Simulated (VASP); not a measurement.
# Co2PdO4 in VASP: further runs

Runs on Co2PdO4. Level: PBE. Tasks: single point.

Program: VASP 6.6.1. These are calculated values, not measurements. Logs are shortened: lines on timing, memory, paths and dates and some standing lists are left out, and cuts for length are marked.

## Step 1: The cell of the first run

The cell holds a slab with vacuum, 7 atoms: a = 2.845 Å, b = 2.845 Å, c = 22.910 Å, α = 90.00°, β = 90.00°, γ = 120.00°.

## Step 2: Single point, PBE, collinear spin, ferromagnetic start

The input, INCAR:

```
SYSTEM = Co2PdO4
PREC = Accurate
ENCUT = 520
EDIFF = 1E-6
ISMEAR = -1
SIGMA = 0.05
LREAL = .False.
LASPH = .True.
NELM = 150
ALGO = Normal
ISIF = 2
LWAVE = .False.
LCHARG = .True.
ISPIN = 2
MAGMOM = 0 0 0 0 2 2 0
LORBIT = 11
LMAXMIX = 4
LDIPOL = .True.
IDIPOL = 3
DIPOL = 0.5 0.5 0.500
GGA = PE
LELF = .True.
LVHAR = .True.
LVACPOTAV = .True.
NBANDS = 39
```

The input, KPOINTS:

```
regular mesh
0
Gamma
  11 11 1
  0 0 0
```

The input, POSCAR:

```
Co2PdO4
1.0
    2.8449990154      0.0000000000      0.0000000000
   -1.4224995077      2.4638414211      0.0000000000
    0.0000000000      0.0000000000     22.9095160000
O Co Pd
4 2 1
Direct
    0.0000000000      0.0000000000      0.3273748778
    0.6666666667      0.3333333333      0.4124712194
    0.6666666667      0.3333333333      0.5875287806
    0.3333333333      0.6666666667      0.6726251222
    0.3333333333      0.6666666667      0.3699230486
    0.0000000000      0.0000000000      0.6300769514
    0.6666666667      0.3333333333      0.5000000000
```

Potentials or basis: VASP PAW PBE potentials, release 64 (O, Co, Pd).

Command:

```sh
$ cat potpaw_PBE.64/O/POTCAR potpaw_PBE.64/Co/POTCAR potpaw_PBE.64/Pd/POTCAR > POTCAR
$ mpirun -np 1 vasp_std > vasp.out
```

OUTCAR:

```text
SYSTEM = Co2PdO4
   PREC = Accurate
   ENCUT = 520
   EDIFF = 1E-6
   ISMEAR = -1
   LREAL = .False.
   LASPH = .True.
   NELM = 150
   ISIF = 2
   ISPIN = 2
   LORBIT = 11
   GGA = PE

 ion  position               nearest neighbor table
   1  0.000  0.000  0.327-   5 1.91   5 1.91   5 1.91
   2  0.667  0.333  0.412-   5 1.91   5 1.91   5 1.91   7 2.01
   3  0.667  0.333  0.588-   6 1.91   6 1.91   6 1.91   7 2.01
   4  0.333  0.667  0.673-   6 1.91   6 1.91   6 1.91
   5  0.333  0.667  0.370-   2 1.91   1 1.91   2 1.91   1 1.91   1 1.91   2 1.91
   6  0.000  0.000  0.630-   3 1.91   4 1.91   3 1.91   4 1.91   3 1.91   4 1.91
   7  0.667  0.333  0.500-   2 2.01   3 2.01

  LATTYP: Found a hexagonal cell.
 ALAT       =     2.8449990154
 C/A-ratio  =     8.0525567411

  Lattice vectors:

 A1 = (   2.8449990154,   0.0000000000,   0.0000000000)
 A2 = (  -1.4224995077,   2.4638414211,   0.0000000000)
 A3 = (   0.0000000000,   0.0000000000,  22.9095160000)

Analysis of symmetry for initial positions (statically):
=====================================================================
 Subroutine PRICEL returns:
 Original cell was already a primitive cell.

 Routine SETGRP: Setting up the symmetry group for a
 hexagonal supercell.

 Subroutine GETGRP returns: Found 12 space group operations
 (whereof  6 operations were pure point group operations)
 out of a pool of 24 trial point group operations.

The static configuration has the point symmetry C_3v.
 The point group associated with its full space group is D_3d.

Analysis of symmetry for dynamics (positions and initial velocities):
=====================================================================
 Subroutine PRICEL returns:
 Original cell was already a primitive cell.

 Routine SETGRP: Setting up the symmetry group for a
 hexagonal supercell.

 Subroutine GETGRP returns: Found 12 space group operations
 (whereof  6 operations were pure point group operations)
 out of a pool of 24 trial point group operations.

The dynamic configuration has the point symmetry C_3v.
 The point group associated with its full space group is D_3d.

Analysis of structural, dynamic, and magnetic symmetry:
=====================================================================
 Subroutine PRICEL returns:
 Original cell was already a primitive cell.

 Routine SETGRP: Setting up the symmetry group for a
 hexagonal supercell.

 Subroutine GETGRP returns: Found 12 space group operations
 (whereof  6 operations were pure point group operations)
 out of a pool of 24 trial point group operations.

The overall configuration has the point symmetry C_3v.
 The point group associated with its full space group is D_3d.

 Subroutine INISYM returns: Found 12 space group operations
 (whereof  6 operations are pure point group operations),
 and found     1 'primitive' translations

----------------------------------------------------------------------------------------

                                     Primitive cell

  volume of cell :     160.5871

  direct lattice vectors                    reciprocal lattice vectors
     2.844999015  0.000000000  0.000000000     0.351493971  0.202935138  0.000000000
    -1.422499508  2.463841421  0.000000000     0.000000000  0.405870277  0.000000000
     0.000000000  0.000000000 22.909516000     0.000000000  0.000000000  0.043649984

  length of vectors
     2.844999015  2.844999015 22.909516000     0.405870277  0.405870277  0.043649984

  position of ions in fractional coordinates (direct lattice)
     0.000000000  0.000000000  0.327374878
     0.666666667  0.333333333  0.412471219
     0.666666667  0.333333333  0.587528781
     0.333333333  0.666666667  0.672625122
     0.333333333  0.666666667  0.369923049
     0.000000000  0.000000000  0.630076951
     0.666666667  0.333333333  0.500000000

  ion indices of the primitive-cell ions
   primitive index   ion index
                 1           1
                 2           2
                 3           3
                 4           4
                 5           5
                 6           6
                 7           7
[... 47 lines left out ...]
   total plane-waves  NPLWV = 103680
   dimension x,y,z NGX =    24 NGY =   24 NGZ =  180
   dimension x,y,z NGXF=    48 NGYF=   48 NGZF=  360
   ions per type =               4   2   1
   NGX,Y,Z   is equivalent  to a cutoff of  14.02, 14.02, 13.06 a.u.
   NGXF,Y,Z  is equivalent  to a cutoff of  28.05, 28.05, 26.12 a.u.
 SYSTEM =  Co2PdO4
   PREC   = accura    normal or accurate (medium, high low for compatibility)
   ISTART =      0    job   : 0-new  1-cont  2-samecut
   ICHARG =      2    charge: 1-file 2-atom 10-const
   ISPIN  =      2    spin polarized calculation?
   LNONCOLLINEAR =      F non collinear calculations
   LSORBIT =      F    spin-orbit coupling
   LASPH  =      T    aspherical Exc in radial PAW
   ENCUT  =  520.0 eV  38.22 Ry    6.18 a.u.   5.29  5.29 42.60*2*pi/ulx,y,z
   NELM   =    150;   NELMIN=  2; NELMDL= -5     # of ELM steps
   EDIFF  = 0.1E-05   stopping-criterion for ELM
   LREAL  =      F    real-space projection
   EDIFFG = 0.1E-04   stopping-criterion for IOM
   NSW    =      0    number of steps for IOM
   IBRION =     -1    ionic relax: 0-MD 1-quasi-New 2-CG
   NFREE  =      0    steps in history (QN), initial steepest desc. (CG)
   ISIF   =      2    stress and relaxation
   ISYM   =      2    0-nonsym 1-usesym 2-fastsym
   POTIM  = 0.5000    time-step for ionic-motion
   TEBEG  =    0.0;   TEEND  =   0.0 temperature during run
   PSTRESS=    0.0 pullay stress
   NELECT =      52.0000    total number of electrons
   NUPDOWN=      -1.0000    fix difference up-down
   EMIN   =  10.00;   EMAX   =-10.00  energy-range for DOS
   EFERMI =   0.00;   METHOD = LEGACY
   ISMEAR =    -1;   SIGMA  =   0.05  broadening in eV -4-tet -1-fermi 0-gaus
   EFERMI_NEDOS =   21; number of points for ismear=-14 and -15
   IALGO  =     38    algorithm
   IMIX   =      4    mixing-type and parameters
     AMIX     =   0.40;   BMIX     =  1.00
     AMIX_MAG =   1.60;   BMIX_MAG =  1.00
  volume/ion in A,a.u.               =      22.94       154.81
  Fermi-wavevector in a.u.,A,eV,Ry     =   1.124188  2.124408 17.195030  1.263799
  Thomas-Fermi vector in A             =   2.260859
   LORBIT       =     11    0 simple, 1 ext, 2 COOP (PROOUT), +10 PAW based schemes
   GGA     = PE    functional components
   LHFCALC =     F    Hartree Fock is set to
   AEXX    =    0.0000 exact exchange contribution
   IVDW    =     0    specifies the selected vdW correction
   LEPSILON=     F    determine dielectric tensor
   LRPA    =     F    only Hartree local field effects (RPA)
 spin polarized calculation
  energy-cutoff  :      520.00
  volume of cell :      160.59
 maximum number of plane-waves:      4341
 NGX is ok and might be reduce to    24

 dipolmoment           0.000000      0.000000      0.000000 electrons x Angstroem

 number of electron      52.0000011 magnetization       0.9842286

 dipolmoment           0.000000      0.000000     -0.000000 electrons x Angstroem

 Free energy of the ion-electron system (eV)
  ---------------------------------------------------
  ext. energy  EPLUGINS =         0.00000000
  ---------------------------------------------------
  free energy    TOTEN  =       -45.11637403 eV

  energy without entropy =      -45.07419910  energy(sigma->0) =      -45.09528657

 E-fermi :  -1.6764     XC(G=0):  -5.7064

 val. band max:       -1.6776951555   @ k =   0.2727   0.1818   0.0000
 cond. band min:      -1.6732750405   @ k =   0.2727   0.0000   0.0000
 fundamental gap:      0.0044201150
 Fermi energy:        -1.6764450282

 spin component 1

 k-point     1 :       0.0000    0.0000    0.0000
  band No.  band energies     occupation
      1     -21.7975      1.00000
      2     -21.6640      1.00000
      3     -19.6121      1.00000
      4     -19.5409      1.00000
      5      -8.9792      1.00000
      6      -8.0084      1.00000
[... 645 lines left out ...]
     37      12.0363      0.00000
     38      12.0416      0.00000
 Fermi energy:        -1.6764450282

 spin component 2

 k-point     1 :       0.0000    0.0000    0.0000
  band No.  band energies     occupation
      1     -21.7474      1.00000
      2     -21.6112      1.00000
      3     -19.5164      1.00000
      4     -19.4469      1.00000
      5      -8.8793      1.00000
      6      -7.8430      1.00000
[... 645 lines left out ...]
     37      12.1022      0.00000
     38      12.1215      0.00000
 [bands above 38 left out]

------------------------ aborting loop because EDIFF is reached ----------------------------------------

  FORCE on cell =-STRESS in cart. coord.  units (eV):
  Direction    XX          YY          ZZ          XY          YZ          ZX
  --------------------------------------------------------------------------------------
  -------------------------------------------------------------------------------------
  Total       -1.2949188     -1.2949188     -1.9698118     -0.0000000      0.0000000      0.0000000
  in kB      -12.9194000    -12.9194000    -19.6528047     -0.0000000      0.0000000      0.0000000
  external PRESSURE =     -15.1638683 kB  Pullay stress =       0.0000000 kB

 VOLUME and BASIS-vectors are now :
 -----------------------------------------------------------------------------
  energy-cutoff  :      520.00
  volume of cell :      160.59
      direct lattice vectors                 reciprocal lattice vectors
     2.844999015  0.000000000  0.000000000     0.351493971  0.202935138  0.000000000
    -1.422499508  2.463841421  0.000000000     0.000000000  0.405870277  0.000000000
     0.000000000  0.000000000 22.909516000     0.000000000  0.000000000  0.043649984

 POSITION                                       TOTAL-FORCE (eV/Angst)
 -----------------------------------------------------------------------------------
      0.00000      0.00000      7.50000         0.000000     -0.000000      1.226170
      1.42250      0.82128      9.44952         0.000000     -0.000000      0.094472
      1.42250      0.82128     13.46000        -0.000000     -0.000000     -0.094472
     -0.00000      1.64256     15.40952        -0.000000     -0.000000     -1.226170
     -0.00000      1.64256      8.47476         0.000000     -0.000000     -1.379627
      0.00000      0.00000     14.43476        -0.000000      0.000000      1.379627
      1.42250      0.82128     11.45476        -0.000000     -0.000000      0.000000
 -----------------------------------------------------------------------------------
    total drift:                               -0.000000      0.000000     -0.000000

  FREE ENERGIE OF THE ION-ELECTRON SYSTEM (eV)
  ---------------------------------------------------
  free  energy   TOTEN  =       -45.1163740294 eV

  energy  without entropy=      -45.0741991010  energy(sigma->0) =      -45.09528657

 vacuum level on the upper side and lower side of the slab         6.039         6.039

 total charge

# of ion       s       p       d       tot
------------------------------------------
    1        1.588   3.312   0.000   4.900
    2        1.562   3.437   0.000   4.999
    3        1.562   3.437   0.000   4.999
    4        1.588   3.312   0.000   4.900
    5        0.434   0.661   7.240   8.334
    6        0.434   0.661   7.240   8.334
    7        0.468   0.457   8.446   9.371
--------------------------------------------------
tot          7.635  15.275  22.925  45.835

 magnetization (x)

# of ion       s       p       d       tot
------------------------------------------
    1        0.001   0.063   0.000   0.064
    2        0.000   0.021   0.000   0.021
    3        0.000   0.021   0.000   0.021
    4        0.001   0.063   0.000   0.064
    5        0.004   0.007   0.368   0.379
    6        0.004   0.007   0.368   0.379
    7        0.007   0.005   0.010   0.022
--------------------------------------------------
tot          0.016   0.187   0.746   0.949
```

Wall time 12 min (1 thread of Intel Xeon Platinum 8259CL at 2.50GHz (Skylake/Cascade Lake), shared host); peak memory 0.47 GiB.

Results:

| Property | Result |
| --- | --- |
| Free energy | -45.1164 eV |
| Largest force | 1.380 eV/Å |
| Net moment | 0.98 μB per cell |
| Site moments | O +0.06, +0.02 (each value once); Co +0.38; Pd +0.02 μB |
| Valence electrons inside the program's atomic spheres | O 4.90, 5.00 (each value once); Co 8.33; Pd 9.37 |

Forces in eV/Å, atoms in the order of the input:
```
O    0.000  0.000  1.226
O    0.000  0.000  0.094
O    0.000  0.000 -0.094
O    0.000  0.000 -1.226
Co   0.000  0.000 -1.380
Co   0.000  0.000  1.380
Pd   0.000  0.000  0.000
```

Caveat: semilocal functionals often make such compounds metallic where correlation or magnetic order opens a gap, which also shifts bond lengths.

## Step 3: Single point, PBE, collinear spin, ferrimagnetic start

The input, INCAR:

```
PREC = Accurate
ENCUT = 640
EDIFF = 1E-6
ISMEAR = -1
SIGMA = 0.05
LREAL = False
LASPH = True
NELM = 300
ALGO = Normal
ISIF = 2
LWAVE = False
LCHARG = True
ISPIN = 2
MAGMOM = 0 0 0 0 2 -1 0
LORBIT = 11
LMAXMIX = 4
LDIPOL = True
IDIPOL = 3
DIPOL = 0.5 0.5 0.500
GGA = PE
LVHAR = True
LVACPOTAV = True
NBANDS = 39
GGA_COMPAT = False
NELMDL = -8
AMIX = 0.1
BMIX = 1E-4
AMIX_MAG = 0.4
BMIX_MAG = 1E-4
KPAR = 4
```

The input, KPOINTS:

```
Automatic mesh
0
Gamma
  11 11 1
```

POSCAR is that of step 2.

Potentials or basis: VASP PAW PBE potentials, release 64 (O, Co, Pd).

Command:

```sh
$ cat potpaw_PBE.64/O/POTCAR potpaw_PBE.64/Co/POTCAR potpaw_PBE.64/Pd/POTCAR > POTCAR
$ mpirun -np 4 vasp_std > vasp.out
```

It took 11 min on 4 MPI ranks of AMD EPYC, shared host; peak memory 0.53 GiB.

It converged, with:

| Item | Value |
| --- | --- |
| Free energy | -45.1276 eV |
| Largest force | 1.385 eV/Å |
| Band gap on the k mesh | zero (filled and empty bands overlap) |
| Net moment | 0.00 μB per cell |
| Site moments | O +0.06, +0.02, -0.02, -0.06; Co +0.38, -0.38; Pd -0.00 μB |
| Valence electrons inside the program's atomic spheres | O 4.90, 5.00 (each value once); Co 8.33; Pd 9.37 |

Forces in eV/Å, atoms in the order of the input:
```
O    0.000  0.000  1.234
O    0.000  0.000  0.089
O    0.000  0.000 -0.090
O    0.000  0.000 -1.235
Co   0.000  0.000 -1.384
Co   0.000  0.000  1.385
Pd   0.000  0.000  0.000
```

Levels at points of the mesh, in eV from the Fermi level:
Spin up:
| k point | band 24 | band 25 | band 26 | band 27 | band 28 | band 29 |
| --- | --- | --- | --- | --- | --- | --- |
| (0.00, 0.00, 0.00) | -0.65 | -0.65 | -0.39 | 0.21 | 2.27 | 2.27 |
Spin down:
```tsv
k point	band 24	band 25	band 26	band 27	band 28	band 29
(0.00, 0.00, 0.00)	-0.65	-0.65	-0.39	0.21	2.27	2.27
```

Caveat: semilocal functionals often make such compounds metallic where correlation or magnetic order opens a gap, which also shifts bond lengths. With open d or f shells a metallic result of PBE can be an artefact of self-interaction; +U or a hybrid may open a gap.

The gap in the log of VASP goes by the Fermi energy; the results here count the filled bands.